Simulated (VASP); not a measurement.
# Re (P6_3/mmc) in VASP: single point with LDA

Aim: the single point of Re with LDA.

All numbers are computed with VASP 6.6.1; they aren't measurements. Logs are shortened: lines on timing, memory, paths and dates and some standing lists are left out, and cuts for length are marked.

### 1 The cell of the first run

The structure is hexagonal, space group P6_3/mmc (No. 194). The conventional cell has a = 2.738 Å, b = 2.738 Å, c = 4.415 Å, α = 90.00°, β = 90.00°, γ = 120.00°. Within 3.6 Å of Re (site symmetry -6m2) lie 12 Re at 2.72 to 2.74 Å.

### 2 Single point, LDA

The input, INCAR:

```
PREC = Accurate ; ENCUT = 560
EDIFF = 1E-6 ; ISMEAR = -1
SIGMA = 0.05 ; LREAL = False
LASPH = True ; NELM = 120
ALGO = Normal ; ISIF = 2
LWAVE = False ; LCHARG = False
NBANDS = 22 ; GGA_COMPAT = False
```

The input, KPOINTS:

```
Automatic mesh
0
Gamma
  21 21 12
```

The input, POSCAR:

```
Re
1.0
    2.7378445059      0.0000000000      0.0000000000
   -1.3689222529      2.3710428937      0.0000000000
    0.0000000000      0.0000000000      4.4151473500
Re
2
Direct
    0.3333333333      0.6666666667      0.2500000000
    0.6666666667      0.3333333333      0.7500000000
```

Potentials or basis: VASP PAW LDA potentials, release 64 (Re_sv_GW).

Command:

```
cat potpaw_LDA.64/Re_sv_GW/POTCAR > POTCAR
mpirun -np 1 vasp_std > vasp.out
```

OUTCAR:

```text
PREC = Accurate
   ENCUT = 560
   EDIFF = 1E-6
   ISMEAR = -1
   LREAL = False
   LASPH = True
   NELM = 120
   ISIF = 2

 ion  position               nearest neighbor table
   1  0.333  0.667  0.250-   2 2.72   2 2.72   2 2.72   2 2.72   2 2.72   2 2.72
   2  0.667  0.333  0.750-   1 2.72   1 2.72   1 2.72   1 2.72   1 2.72   1 2.72

  LATTYP: Found a hexagonal cell.
 ALAT       =     2.7378445059
 C/A-ratio  =     1.6126362693

  Lattice vectors:

 A1 = (   2.7378445059,   0.0000000000,   0.0000000000)
 A2 = (  -1.3689222529,   2.3710428937,   0.0000000000)
 A3 = (   0.0000000000,   0.0000000000,   4.4151473500)

Analysis of symmetry for initial positions (statically):
=====================================================================
 Subroutine PRICEL returns:
 Original cell was already a primitive cell.

 Routine SETGRP: Setting up the symmetry group for a
 hexagonal supercell.

 Subroutine GETGRP returns: Found 24 space group operations
 (whereof 12 operations were pure point group operations)
 out of a pool of 24 trial point group operations.

The static configuration has the point symmetry D_3d.
 The point group associated with its full space group is D_6h.

Analysis of symmetry for dynamics (positions and initial velocities):
=====================================================================
 Subroutine PRICEL returns:
 Original cell was already a primitive cell.

 Routine SETGRP: Setting up the symmetry group for a
 hexagonal supercell.

 Subroutine GETGRP returns: Found 24 space group operations
 (whereof 12 operations were pure point group operations)
 out of a pool of 24 trial point group operations.

The dynamic configuration has the point symmetry D_3d.
 The point group associated with its full space group is D_6h.

 Subroutine INISYM returns: Found 24 space group operations
 (whereof 12 operations are pure point group operations),
 and found     1 'primitive' translations

----------------------------------------------------------------------------------------

                                     Primitive cell

  volume of cell :      28.6611

  direct lattice vectors                    reciprocal lattice vectors
     2.737844506  0.000000000  0.000000000     0.365250838  0.210877670  0.000000000
    -1.368922253  2.371042894  0.000000000     0.000000000  0.421755339  0.000000000
     0.000000000  0.000000000  4.415147350     0.000000000  0.000000000  0.226493007

  length of vectors
     2.737844506  2.737844506  4.415147350     0.421755339  0.421755339  0.226493007

  position of ions in fractional coordinates (direct lattice)
     0.333333333  0.666666667  0.250000000
     0.666666667  0.333333333  0.750000000

  ion indices of the primitive-cell ions
   primitive index   ion index
                 1           1
                 2           2

----------------------------------------------------------------------------------------

 KPOINTS: Automatic mesh

Automatic generation of k-mesh.
 Grid dimensions read from file:
 generate k-points for:   21   21   12

 Generating k-lattice:

  Cartesian coordinates                     Fractional coordinates (reciprocal lattice)
     0.017392897  0.010041794  0.000000000     0.047619048  0.000000000  0.000000000
     0.000000000  0.020083588  0.000000000     0.000000000  0.047619048  0.000000000
     0.000000000  0.000000000  0.018874417     0.000000000  0.000000000  0.083333333

  Length of vectors
     0.020083588  0.020083588  0.018874417

  Shift w.r.t. Gamma in fractional coordinates (k-lattice)
     0.000000000  0.000000000  0.000000000

 Subroutine IBZKPT returns following result:
 ===========================================

 Found    336 irreducible k-points:

 Following reciprocal coordinates:
            Coordinates               Weight
  0.000000  0.000000  0.000000      1.000000
  0.047619  0.000000  0.000000      6.000000
  0.095238  0.000000  0.000000      6.000000
  0.142857  0.000000  0.000000      6.000000
  0.190476  0.000000  0.000000      6.000000
  0.238095  0.000000  0.000000      6.000000
[... 16 lines left out ...]
  0.142857  0.095238  0.000000     12.000000
  0.190476  0.095238  0.000000     12.000000
 [... further k-points ...]
   k-points           NKPTS =    336   k-points in BZ     NKDIM =    336   number of bands    NBANDS=     22
   number of dos      NEDOS =    301   number of ions     NIONS =      2
   total plane-waves  NPLWV =  20736
   dimension x,y,z NGX =    24 NGY =   24 NGZ =   36
   dimension x,y,z NGXF=    48 NGYF=   48 NGZF=   72
   ions per type =               2
   NGX,Y,Z   is equivalent  to a cutoff of  14.57, 14.57, 13.56 a.u.
   NGXF,Y,Z  is equivalent  to a cutoff of  29.15, 29.15, 27.11 a.u.
 SYSTEM =  unknown system
   PREC   = accura    normal or accurate (medium, high low for compatibility)
   ISTART =      0    job   : 0-new  1-cont  2-samecut
   ICHARG =      2    charge: 1-file 2-atom 10-const
   ISPIN  =      1    spin polarized calculation?
   LNONCOLLINEAR =      F non collinear calculations
   LSORBIT =      F    spin-orbit coupling
   LASPH  =      T    aspherical Exc in radial PAW
   ENCUT  =  560.0 eV  41.16 Ry    6.42 a.u.   5.28  5.28  8.52*2*pi/ulx,y,z
   NELM   =    120;   NELMIN=  2; NELMDL= -5     # of ELM steps
   EDIFF  = 0.1E-05   stopping-criterion for ELM
   LREAL  =      F    real-space projection
   EDIFFG = 0.1E-04   stopping-criterion for IOM
   NSW    =      0    number of steps for IOM
   IBRION =     -1    ionic relax: 0-MD 1-quasi-New 2-CG
   NFREE  =      0    steps in history (QN), initial steepest desc. (CG)
   ISIF   =      2    stress and relaxation
   ISYM   =      2    0-nonsym 1-usesym 2-fastsym
   POTIM  = 0.5000    time-step for ionic-motion
   TEBEG  =    0.0;   TEEND  =   0.0 temperature during run
   PSTRESS=    0.0 pullay stress
   NELECT =      30.0000    total number of electrons
   NUPDOWN=      -1.0000    fix difference up-down
   EMIN   =  10.00;   EMAX   =-10.00  energy-range for DOS
   EFERMI =   0.00;   METHOD = LEGACY
   ISMEAR =    -1;   SIGMA  =   0.05  broadening in eV -4-tet -1-fermi 0-gaus
   EFERMI_NEDOS =   21; number of points for ismear=-14 and -15
   IALGO  =     38    algorithm
   IMIX   =      4    mixing-type and parameters
     AMIX     =   0.40;   BMIX     =  1.00
     AMIX_MAG =   1.60;   BMIX_MAG =  1.00
  volume/ion in A,a.u.               =      14.33        96.71
  Fermi-wavevector in a.u.,A,eV,Ry     =   1.662203  3.141109 37.591802  2.762920
  Thomas-Fermi vector in A             =   2.749134
   LORBIT       =      0    0 simple, 1 ext, 2 COOP (PROOUT), +10 PAW based schemes
   GGA     = CA    functional components
   LHFCALC =     F    Hartree Fock is set to
   AEXX    =    0.0000 exact exchange contribution
   IVDW    =     0    specifies the selected vdW correction
   LEPSILON=     F    determine dielectric tensor
   LRPA    =     F    only Hartree local field effects (RPA)
 non-spin polarized calculation
  energy-cutoff  :      560.00
  volume of cell :       28.66
 maximum number of plane-waves:       878
 NGX is ok and might be reduce to    24

 number of electron      30.0000002 magnetization

 Free energy of the ion-electron system (eV)
  ---------------------------------------------------
  ext. energy  EPLUGINS =         0.00000000
  ---------------------------------------------------
  free energy    TOTEN  =       -30.76457754 eV

  energy without entropy =      -30.75179298  energy(sigma->0) =      -30.75818526

 E-fermi :  13.2343     XC(G=0): -14.5781

 val. band max:       13.2315975522   @ k =   0.1429   0.1429   0.0000
 cond. band min:      13.2380884594   @ k =   0.0476   0.0000   0.0000
 fundamental gap:      0.0064909072
 Fermi energy:        13.2342904399

 k-point     1 :       0.0000    0.0000    0.0000
  band No.  band energies     occupation
      1     -66.1898      2.00000
      2     -66.0475      2.00000
      3     -28.9733      2.00000
      4     -27.8029      2.00000
      5     -27.8029      2.00000
      6     -27.6078      2.00000
[... 14 lines left out ...]
     21      23.5729      0.00000
     22      26.7776      0.00000

 k-point     2 :       0.0476    0.0000    0.0000
  band No.  band energies     occupation
      1     -66.1874      2.00000
      2     -66.0464      2.00000
      3     -28.9637      2.00000
      4     -27.8261      2.00000
      5     -27.8103      2.00000
      6     -27.6320      2.00000
[... 14 lines left out ...]
     21      23.5785      0.00000
     22      26.9979      0.00000

 k-point     3 :       0.0952    0.0000    0.0000
  band No.  band energies     occupation
      1     -66.1799      2.00000
      2     -66.0430      2.00000
      3     -28.9352      2.00000
      4     -27.8926      2.00000
      5     -27.8317      2.00000
      6     -27.7010      2.00000
[... 14 lines left out ...]
     21      23.5699      0.00000
     22      27.6268      0.00000

 k-point     4 :       0.1429    0.0000    0.0000
  band No.  band energies     occupation
      1     -66.1679      2.00000
      2     -66.0378      2.00000
      3     -28.8889      2.00000
      4     -27.9959      2.00000
      5     -27.8646      2.00000
      6     -27.8069      2.00000
[... 14 lines left out ...]
     21      23.4960      0.00000
     22      28.5539      0.00000

 k-point     5 :       0.1905    0.0000    0.0000
  band No.  band energies     occupation
      1     -66.1524      2.00000
      2     -66.0315      2.00000
      3     -28.8272      2.00000
      4     -28.1274      2.00000
      5     -27.9386      2.00000
      6     -27.9050      2.00000
[... 417 lines left out ...]
 k-point    22 :       0.0952    0.0952    0.0000
  band No.  band energies     occupation
      1     -66.1611      2.00000
      2     -66.0349      2.00000
      3     -28.8621      2.00000
      4     -28.0344      2.00000
      5     -27.9429      2.00000
      6     -27.8112      2.00000
[... 14 lines left out ...]
     21      23.4351      0.00000
     22      29.0304      0.00000

 k-point    23 :       0.1429    0.0952    0.0000
  band No.  band energies     occupation
      1     -66.1461      2.00000
      2     -66.0290      2.00000
      3     -28.8016      2.00000
      4     -28.1456      2.00000
      5     -28.0497      2.00000
      6     -27.8713      2.00000
[... 14 lines left out ...]
     21      23.2638      0.00000
     22      29.6307      0.00000

 k-point    24 :       0.1905    0.0952    0.0000
  band No.  band energies     occupation
      1     -66.1286      2.00000
      2     -66.0227      2.00000
      3     -28.7285      2.00000
      4     -28.2782      2.00000
      5     -28.1637      2.00000
      6     -27.9356      2.00000
[... 14 lines left out ...]
     21      23.0459      0.00000
     22      28.9149      0.00000

 [... further k-points ...]

------------------------ aborting loop because EDIFF is reached ----------------------------------------

  FORCE on cell =-STRESS in cart. coord.  units (eV):
  Direction    XX          YY          ZZ          XY          YZ          ZX
  --------------------------------------------------------------------------------------
  -------------------------------------------------------------------------------------
  Total        0.0012997      0.0012997     -0.0085021      0.0000000      0.0000000      0.0000000
  in kB        0.0726546      0.0726546     -0.4752755      0.0000000      0.0000000      0.0000000
  external PRESSURE =      -0.1099887 kB  Pullay stress =       0.0000000 kB

 VOLUME and BASIS-vectors are now :
 -----------------------------------------------------------------------------
  energy-cutoff  :      560.00
  volume of cell :       28.66
      direct lattice vectors                 reciprocal lattice vectors
     2.737844506  0.000000000  0.000000000     0.365250838  0.210877670  0.000000000
    -1.368922253  2.371042894  0.000000000     0.000000000  0.421755339  0.000000000
     0.000000000  0.000000000  4.415147350     0.000000000  0.000000000  0.226493007

 POSITION                                       TOTAL-FORCE (eV/Angst)
 -----------------------------------------------------------------------------------
     -0.00000      1.58070      1.10379         0.000000     -0.000000      0.000000
      1.36892      0.79035      3.31136        -0.000000      0.000000      0.000000
 -----------------------------------------------------------------------------------
    total drift:                                0.000000     -0.000000      0.000000

  FREE ENERGIE OF THE ION-ELECTRON SYSTEM (eV)
  ---------------------------------------------------
  free  energy   TOTEN  =       -30.7645775435 eV

  energy  without entropy=      -30.7517929804  energy(sigma->0) =      -30.75818526
```

Wall time 3.3 min (1 thread of Intel Xeon Platinum 8259CL at 2.50GHz (Skylake/Cascade Lake), shared host); peak memory 0.31 GiB.

Results:

- Free energy: -30.7646 eV
- Pressure: 0.0 GPa
- Band gap on the k mesh: zero (bands 15 and 16 overlap by 3.55 eV)

Levels at points of the mesh, in eV from the Fermi level:
| k point | band 13 | band 14 | band 15 | band 16 | band 17 | band 18 |
| --- | --- | --- | --- | --- | --- | --- |
| (0.00, 0.00, 0.00) | -1.64 | -0.79 | -0.79 | 0.16 | 0.16 | 0.84 |
| (0.00, 0.00, 0.50) | -1.80 | -1.80 | -1.80 | -1.80 | 2.64 | 2.64 |

Caveat: spin-orbit coupling is left out, which moves the levels of the heavy elements.
